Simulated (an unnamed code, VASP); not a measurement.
One calculation of MnMoSe2F2, two programs

```
Mn Mo Se F
1.0
     3.30252    0.00000    0.00000
    -1.65126    2.86007    0.00000
     0.00000    0.00000   41.05300
Mn Mo Se F
1 1 2 2
Direct
  0.66667 0.33333 0.36968
  0.00000 0.00000 0.20960
  0.66667 0.33333 0.25034
  0.66667 0.33333 0.16892
  0.33333 0.66667 0.39329
  0.66667 0.33333 0.32617
```

Alike in both runs: functional PBE; dispersion D3(BJ); k mesh 6 × 6 × 1; occupations gaussian, width 0.1 eV; collinear spin.

The unnamed code relaxed the structure, and its values are those at the end. VASP's run is a single point on that final structure, the one shown.

```csv
,VASP,unnamed code
version,VASP 6.6.1,unnamed code
potentials or method,"VASP PAW PBE potentials, release 64 (Mn_pv, Mo_sv, Se, F)","scalar-relativistic, plane waves, PAW"
plane-wave cutoff (eV),520,420
valence electrons in the cell,53,75
```

```tsv
	VASP	unnamed code	unnamed code less VASP
gap on the k mesh at the Fermi level (eV)	none	none	-
rms of the force components (eV/Å)	0.061	0.004	-0.0568
net moment per atom (μB)	0.82	0.82	0.000
size of the moment on the site where the two differ most (μB)	4.35	3.57	-0.776
```

Site moments also hang on the region over which each program counts them. A gap of «none» marks a metal or a gap that the smearing closes. VASP's potentials hold 53 valence electrons a cell and the unnamed code's 75, so a difference there can come from the potentials and not from the codes. The unnamed code's warnings: slab cell height set, structure snapped to symmetry.

The k mesh is coarse, so the values compare programs but aren't converged.

Time and hardware:

- unnamed code: 133 s of wall time on 1 thread of an Intel Xeon 6975P-C (Granite Rapids), started by `dft run input.yaml --threads 1 --pin off --max-ram 2560MiB --backend cpu --events-out ev --progress --plain --runs-dir out`.

Each run was timed once on a shared host, so it is rough. The unnamed code's time covers its whole relaxation, of 7 steps. The unnamed code was a development build. These times show the scale of the cost.
